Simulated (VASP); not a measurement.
A run of VASP 6.6.1:

The input INCAR:

```
AGGAC    = 1.0          
AGGAX    = 1.0          
ALDAC    = 0.0          
ALDAX    = 1.0          
ALGO     = Normal         # electronic algorithm
EDIFF    = 1E-7           # SCF threshold, eV
ENCUT    = 520            # plane-wave cutoff, eV
GGA      = B5             # functional
ISIF     = 2              # what is computed and relaxed
ISMEAR   = -1             # smearing method
LASPH    = True           # aspherical terms in the spheres
LCHARG   = True           # write CHGCAR
LELF     = True           # ELF
LREAL    = False          # projectors in reciprocal space
LVHAR    = True         
LWAVE    = False          # write WAVECAR
NBANDS   = 18             # bands
NELM     = 60             # most SCF steps
PREC     = Accurate       # precision mode
SIGMA    = 0.1            # smearing width, eV
```

Contents of KPOINTS:

```
k-points
0
Gamma
  13 13 9
```

The input POSCAR:

```
Au
1.0
   -2.4560969599      2.8126785355      1.3525369873
    2.8126785355     -2.4560969599      1.3525369873
    2.6258647566      2.6258647566     -0.6994571783
Au
2
Direct
    0.0114745961      0.9885254039      0.0000000000
    0.7385254039      0.2614745961      0.5000000000
```

Potentials or basis: VASP PAW PBE potentials, release 64 (Au).

The run is started by

```bash
$ cat potpaw_PBE.64/Au/POTCAR > POTCAR
$ mpirun -np 1 vasp_std > vasp.out
```

Hardware: 1 thread of Intel(R) Xeon(R) 6975P-C (Granite Rapids), on a shared host.

Question: Estimate the wall time of this run.

Answer: Wall time 2.1 min on 1 thread of Intel(R) Xeon(R) 6975P-C (Granite Rapids) (shared host), peak memory 0.35 GiB. Counts: scf iterations 12, k points 413.
